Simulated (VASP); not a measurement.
# MnAs (P6_3/mmc) in VASP: single point with PBE

Aim: the single point of MnAs with PBE.

All numbers are computed with VASP 6.6.1; they aren't measurements. Logs are shortened: lines on timing, memory, paths and dates and some standing lists are left out, and cuts for length are marked.

## Step 1: The cell of the first run

It takes space group P6_3/mmc (No. 194, hexagonal). Conventional cell: a = 3.710 Å, b = 3.710 Å, c = 5.691 Å, α = 90.00°, β = 90.00°, γ = 120.00°. Mn (site symmetry -3m) has 6 As at 2.57 Å and 2 Mn at 2.85 Å within 3.4 Å. Within 3.4 Å of As (site symmetry -6m2) lie 6 Mn at 2.57 Å.

## Step 2: Single point, PBE, collinear spin, antiferromagnetic start

Contents of INCAR:

```
PREC = Accurate ; ENCUT = 500
EDIFF = 1E-6 ; ISMEAR = 0
SIGMA = 0.1 ; LREAL = F
LASPH = T ; NELM = 200
ALGO = Normal ; ISIF = 2
LWAVE = F ; LCHARG = F
ISPIN = 2 ; MAGMOM = 3.5 -3.5 0 0
LORBIT = 11 ; LMAXMIX = 4
GGA = PE ; NBANDS = 30
GGA_COMPAT = F
```

Contents of KPOINTS:

```
regular mesh
0
Gamma
  6 6 4
```

Contents of POSCAR:

```
MnAs
1.0
    3.7100000000      0.0000000000      0.0000000000
   -1.8550000000      3.2129542480      0.0000000000
    0.0000000000      0.0000000000      5.6910000000
Mn As
2 2
Direct
    0.0000000000      0.0000000000      0.0000000000
    0.0000000000      0.0000000000      0.5000000000
    0.3333333330      0.6666666670      0.2500000000
    0.6666666670      0.3333333330      0.7500000000
```

Potentials or basis: VASP PAW PBE potentials, release 64 (Mn_pv, As).

Started as:

```
> cat potpaw_PBE.64/Mn_pv/POTCAR potpaw_PBE.64/As/POTCAR > POTCAR
> mpirun -np 1 vasp_std > vasp.out
```

OUTCAR:

```text
PREC = Accurate
   ENCUT = 500
   EDIFF = 1E-6
   ISMEAR = 0
   LREAL = F
   LASPH = T
   NELM = 200
   ISIF = 2
   ISPIN = 2
   LORBIT = 11
   GGA = PE

 ion  position               nearest neighbor table
   1  0.000  0.000  0.000-   3 2.57   4 2.57   3 2.57   4 2.57   4 2.57   3 2.57   2 2.85   2 2.85

   2  0.000  0.000  0.500-   3 2.57   4 2.57   3 2.57   4 2.57   4 2.57   3 2.57   1 2.85   1 2.85

   3  0.333  0.667  0.250-   1 2.57   2 2.57   1 2.57   2 2.57   1 2.57   2 2.57
   4  0.667  0.333  0.750-   1 2.57   2 2.57   1 2.57   2 2.57   1 2.57   2 2.57

  LATTYP: Found a hexagonal cell.
 ALAT       =     3.7100000000
 C/A-ratio  =     1.5339622642

  Lattice vectors:

 A1 = (   3.7100000000,   0.0000000000,   0.0000000000)
 A2 = (  -1.8550000000,   3.2129542480,   0.0000000000)
 A3 = (   0.0000000000,   0.0000000000,   5.6910000000)

Analysis of symmetry for initial positions (statically):
=====================================================================
 Subroutine PRICEL returns:
 Original cell was already a primitive cell.

 Routine SETGRP: Setting up the symmetry group for a
 hexagonal supercell.

 Subroutine GETGRP returns: Found 24 space group operations
 (whereof 12 operations were pure point group operations)
 out of a pool of 24 trial point group operations.

The static configuration has the point symmetry D_3d.
 The point group associated with its full space group is D_6h.

Analysis of symmetry for dynamics (positions and initial velocities):
=====================================================================
 Subroutine PRICEL returns:
 Original cell was already a primitive cell.

 Routine SETGRP: Setting up the symmetry group for a
 hexagonal supercell.

 Subroutine GETGRP returns: Found 24 space group operations
 (whereof 12 operations were pure point group operations)
 out of a pool of 24 trial point group operations.

The dynamic configuration has the point symmetry D_3d.
 The point group associated with its full space group is D_6h.

Analysis of structural, dynamic, and magnetic symmetry:
=====================================================================
 Subroutine PRICEL returns:
 Original cell was already a primitive cell.

 Routine SETGRP: Setting up the symmetry group for a
 hexagonal supercell.

 Subroutine GETGRP returns: Found 24 space group operations
 (whereof 12 operations were pure point group operations)
 out of a pool of 24 trial point group operations.

The overall configuration has the point symmetry D_3d.
 The point group associated with its full space group is D_6h.

 Subroutine INISYM returns: Found 24 space group operations
 (whereof 12 operations are pure point group operations),
 and found     1 'primitive' translations

----------------------------------------------------------------------------------------

                                     Primitive cell

  volume of cell :      67.8371

  direct lattice vectors                    reciprocal lattice vectors
     3.710000000  0.000000000  0.000000000     0.269541779  0.155620019  0.000000000
    -1.855000000  3.212954248  0.000000000     0.000000000  0.311240037  0.000000000
     0.000000000  0.000000000  5.691000000     0.000000000  0.000000000  0.175716043

  length of vectors
     3.710000000  3.710000000  5.691000000     0.311240037  0.311240037  0.175716043

  position of ions in fractional coordinates (direct lattice)
     0.000000000  0.000000000  0.000000000
     0.000000000  0.000000000  0.500000000
     0.333333333  0.666666667  0.250000000
     0.666666667  0.333333333  0.750000000

  ion indices of the primitive-cell ions
   primitive index   ion index
                 1           1
                 2           2
                 3           3
                 4           4

----------------------------------------------------------------------------------------

 KPOINTS: regular mesh

Automatic generation of k-mesh.
 Grid dimensions read from file:
 generate k-points for:    6    6    4

 Generating k-lattice:

  Cartesian coordinates                     Fractional coordinates (reciprocal lattice)
     0.044923630  0.025936670  0.000000000     0.166666667  0.000000000  0.000000000
     0.000000000  0.051873340  0.000000000     0.000000000  0.166666667  0.000000000
     0.000000000  0.000000000  0.043929011     0.000000000  0.000000000  0.250000000

  Length of vectors
     0.051873340  0.051873340  0.043929011

  Shift w.r.t. Gamma in fractional coordinates (k-lattice)
     0.000000000  0.000000000  0.000000000

 Subroutine IBZKPT returns following result:
 ===========================================

 Found     21 irreducible k-points:

 Following reciprocal coordinates:
            Coordinates               Weight
  0.000000  0.000000  0.000000      1.000000
  0.166667  0.000000  0.000000      6.000000
  0.333333 -0.000000  0.000000      6.000000
  0.500000  0.000000  0.000000      3.000000
  0.166667  0.166667  0.000000      6.000000
  0.333333  0.166667  0.000000     12.000000
[... 13 lines left out ...]
  0.333333  0.166667  0.500000     12.000000
  0.333333  0.333333  0.500000      2.000000
   k-points           NKPTS =     21   k-points in BZ     NKDIM =     21   number of bands    NBANDS=     30
   number of dos      NEDOS =    301   number of ions     NIONS =      4
   total plane-waves  NPLWV =  32928
   dimension x,y,z NGX =    28 NGY =   28 NGZ =   42
   dimension x,y,z NGXF=    56 NGYF=   56 NGZF=   84
   ions per type =               2   2
   NGX,Y,Z   is equivalent  to a cutoff of  12.55, 12.55, 12.27 a.u.
   NGXF,Y,Z  is equivalent  to a cutoff of  25.09, 25.09, 24.54 a.u.
 SYSTEM =  unknown system
   PREC   = accura    normal or accurate (medium, high low for compatibility)
   ISTART =      0    job   : 0-new  1-cont  2-samecut
   ICHARG =      2    charge: 1-file 2-atom 10-const
   ISPIN  =      2    spin polarized calculation?
   LNONCOLLINEAR =      F non collinear calculations
   LSORBIT =      F    spin-orbit coupling
   LASPH  =      T    aspherical Exc in radial PAW
   ENCUT  =  500.0 eV  36.75 Ry    6.06 a.u.   6.76  6.76 10.38*2*pi/ulx,y,z
   NELM   =    200;   NELMIN=  2; NELMDL= -5     # of ELM steps
   EDIFF  = 0.1E-05   stopping-criterion for ELM
   LREAL  =      F    real-space projection
   EDIFFG = 0.1E-04   stopping-criterion for IOM
   NSW    =      0    number of steps for IOM
   IBRION =     -1    ionic relax: 0-MD 1-quasi-New 2-CG
   NFREE  =      0    steps in history (QN), initial steepest desc. (CG)
   ISIF   =      2    stress and relaxation
   ISYM   =      2    0-nonsym 1-usesym 2-fastsym
   POTIM  = 0.5000    time-step for ionic-motion
   TEBEG  =    0.0;   TEEND  =   0.0 temperature during run
   PSTRESS=    0.0 pullay stress
   NELECT =      36.0000    total number of electrons
   NUPDOWN=      -1.0000    fix difference up-down
   EMIN   =  10.00;   EMAX   =-10.00  energy-range for DOS
   EFERMI =   0.00;   METHOD = LEGACY
   ISMEAR =     0;   SIGMA  =   0.10  broadening in eV -4-tet -1-fermi 0-gaus
   EFERMI_NEDOS =   21; number of points for ismear=-14 and -15
   IALGO  =     38    algorithm
   IMIX   =      4    mixing-type and parameters
     AMIX     =   0.40;   BMIX     =  1.00
     AMIX_MAG =   1.60;   BMIX_MAG =  1.00
  volume/ion in A,a.u.               =      16.96       114.45
  Fermi-wavevector in a.u.,A,eV,Ry     =   1.325419  2.504679 23.901852  1.756737
  Thomas-Fermi vector in A             =   2.454882
   LORBIT       =     11    0 simple, 1 ext, 2 COOP (PROOUT), +10 PAW based schemes
   GGA     = PE    functional components
   LHFCALC =     F    Hartree Fock is set to
   AEXX    =    0.0000 exact exchange contribution
   IVDW    =     0    specifies the selected vdW correction
   LEPSILON=     F    determine dielectric tensor
   LRPA    =     F    only Hartree local field effects (RPA)
 spin polarized calculation
 Gauss-broadening in eV      SIGMA  =   0.10
  energy-cutoff  :      500.00
  volume of cell :       67.84
 maximum number of plane-waves:      1752
 NGX is ok and might be reduce to    28

 number of electron      35.9999984 magnetization       0.0000000

 number of electron      35.9999984 magnetization      -0.0000000

 Free energy of the ion-electron system (eV)
  ---------------------------------------------------
  ext. energy  EPLUGINS =         0.00000000
  ---------------------------------------------------
  free energy    TOTEN  =       -28.10778627 eV

  energy without entropy =      -28.09171791  energy(sigma->0) =      -28.09975209

 E-fermi :   6.6479     XC(G=0): -11.1723

 val. band max:        6.6438581728   @ k =   0.1667   0.0000   0.5000
 cond. band min:       6.6687756618   @ k =   0.1667   0.0000   0.0000
 fundamental gap:      0.0249174890
 Fermi energy:         6.6479418688

 spin component 1

 k-point     1 :       0.0000    0.0000    0.0000
  band No.  band energies     occupation
      1     -42.9847      1.00000
      2     -42.9847      1.00000
      3     -42.9363      1.00000
      4     -39.7968      1.00000
      5     -39.7346      1.00000
      6     -39.7346      1.00000
[... 682 lines left out ...]
     29      16.4543      0.00000
     30      16.5190      0.00000
 Fermi energy:         6.6479418688

 spin component 2

 k-point     1 :       0.0000    0.0000    0.0000
  band No.  band energies     occupation
      1     -42.9847      1.00000
      2     -42.9847      1.00000
      3     -42.9363      1.00000
      4     -39.7968      1.00000
      5     -39.7346      1.00000
      6     -39.7346      1.00000
[... 682 lines left out ...]
     29      16.4543      0.00000
     30      16.5190      0.00000

------------------------ aborting loop because EDIFF is reached ----------------------------------------

  FORCE on cell =-STRESS in cart. coord.  units (eV):
  Direction    XX          YY          ZZ          XY          YZ          ZX
  --------------------------------------------------------------------------------------
  -------------------------------------------------------------------------------------
  Total       -2.4210939     -2.4210939     -1.9781528      0.0000000     -0.0000000      0.0000000
  in kB      -57.1814509    -57.1814509    -46.7200578      0.0000000     -0.0000000      0.0000000
  external PRESSURE =     -53.6943199 kB  Pullay stress =       0.0000000 kB

 VOLUME and BASIS-vectors are now :
 -----------------------------------------------------------------------------
  energy-cutoff  :      500.00
  volume of cell :       67.84
      direct lattice vectors                 reciprocal lattice vectors
     3.710000000  0.000000000  0.000000000     0.269541779  0.155620019  0.000000000
    -1.855000000  3.212954248  0.000000000     0.000000000  0.311240037  0.000000000
     0.000000000  0.000000000  5.691000000     0.000000000  0.000000000  0.175716043

 POSITION                                       TOTAL-FORCE (eV/Angst)
 -----------------------------------------------------------------------------------
      0.00000      0.00000      0.00000         0.000000      0.000000     -0.000000
      0.00000      0.00000      2.84550         0.000000      0.000000     -0.000000
     -0.00000      2.14197      1.42275        -0.000000      0.000000      0.000000
      1.85500      1.07098      4.26825         0.000000     -0.000000     -0.000000
 -----------------------------------------------------------------------------------
    total drift:                                0.000000     -0.000000      0.000000

  FREE ENERGIE OF THE ION-ELECTRON SYSTEM (eV)
  ---------------------------------------------------
  free  energy   TOTEN  =       -28.1077862681 eV

  energy  without entropy=      -28.0917179147  energy(sigma->0) =      -28.09975209

 total charge

# of ion       s       p       d       tot
------------------------------------------
    1        0.276   6.237   5.071  11.584
    2        0.276   6.237   5.071  11.584
    3        1.219   1.504   0.053   2.776
    4        1.219   1.504   0.053   2.776
--------------------------------------------------
tot          2.990  15.482  10.248  28.721

 magnetization (x)

# of ion       s       p       d       tot
------------------------------------------
    1        0.035   0.033   2.981   3.049
    2       -0.035  -0.033  -2.981  -3.049
    3        0.000   0.000   0.000   0.000
    4        0.000   0.000   0.000   0.000
--------------------------------------------------
tot          0.000   0.000   0.000   0.000
```

Run time: 2.5 min. Hardware: 1 thread of Intel Xeon 8481C, shared host; peak memory 0.23 GiB.

What came out:

```
Free energy                                           : -28.1078 eV
Pressure                                              : -5.4 GPa
Band gap on the k mesh                                : zero (filled and empty bands overlap)
Net moment                                            : 0.00 μB per cell
Site moments                                          : Mn +3.05, -3.05; As +0.00 μB
Valence electrons inside the program's atomic spheres : Mn 11.58; As 2.78
```

Caveat: the cell stands under tension; the antiferromagnetic order is the one typed at the start, and another may lie lower.

The gap in the log of VASP goes by the Fermi energy; the results here count the filled bands.